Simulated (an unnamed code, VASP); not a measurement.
## GaP: VASP beside the unnamed code

The input INCAR:

```
SYSTEM = GaP
PREC = Accurate
ENCUT = 400
EDIFF = 1E-6
ISMEAR = 0
SIGMA = 0.1
LREAL = .False.
LASPH = .True.
NELM = 120
ALGO = Normal
ISIF = 2
LWAVE = .False.
LCHARG = .True.
LDIPOL = .True.
IDIPOL = 3
DIPOL = 0.5 0.5 0.254
GGA = PE
IVDW = 12
LELF = .True.
LVHAR = .True.
LVACPOTAV = .True.
NBANDS = 16
GGA_COMPAT = .False.
NELMDL = -8
```

KPOINTS

```
Automatic mesh
0
Gamma
  9 9 1
  0 0 0
```

POSCAR

```
GaP
1.0
    3.9009299137      0.0000000000      0.0000000000
   -1.9504649569      3.3783044037      0.0000000000
    0.0000000000      0.0000000000     18.4848139427
Ga P
1 1
Direct
    0.3333333333      0.6666666667      0.2649096418
    0.6666666667      0.3333333333      0.2434430779
```

Input for the unnamed code:

```yaml
crystal:
  lattice:
    - [3.9009297859, 0.0, 0.0]
    - [-1.9504648929, 3.378304293, 0.0]
    - [0.0, 0.0, 18.4848148707]
  atoms:
    - { symbol: Ga, position: [0.3333333333, 0.6666666667, 0.2649096278] }
    - { symbol: P, position: [0.6666666667, 0.3333333333, 0.2434430656] }
basis:
  ecutwfc: 420
kpoints:
  mp_grid: { grid: [9, 9, 1] }
hamiltonian:
  xc: pbe
  pseudopotentials: { kind: paw, paw: { folder: soft_1 } }
  dispersion: d3bj
scf:
  occupations: { method: gaussian, width: 0.1 }
output:
  forces: true
  eigenvalues: true
efield:
  axis: 3
  dipole_correction: true
  ramp_width: 0.04
```

Alike in both runs: task single point; functional PBE; dispersion D3(BJ); k mesh 9 × 9 × 1; occupations gaussian, width 0.1 eV; no spin polarisation.

|  | VASP | unnamed code |
| --- | --- | --- |
| version | VASP 6.6.1 | unnamed code |
| potentials or method | VASP PAW PBE potentials, release 64 (Ga_d, P), cutoff 400 eV | scalar-relativistic, plane waves, PAW |
| valence electrons in the cell | 18 | 18 |

|  | VASP | unnamed code | unnamed code less VASP |
| --- | --- | --- | --- |
| gap on the k mesh at the Fermi level (eV) | 1.65 | 1.64 | -0.010 |
| least direct gap on the mesh (eV) | 2.09 | 2.09 | +0.001 |
| rms of the force components (eV/Å) | 0.013 | 0.015 | +0.0024 |

Atom by atom the forces differ by 0.002 eV/Å (rms over components).

Time and hardware:

- unnamed code: 1.9 s of wall time on 1 thread of an AMD EPYC 9R45 (Zen 5), started by `dft run input.yaml --threads 1 --pin off --max-ram 3072MiB --backend cpu --events-out ev --progress --plain --runs-dir out`.

Each time is that of a single run on a host shared with other jobs, which can slow it. A run may also have computed things that aren't shown. The unnamed code was a development build.
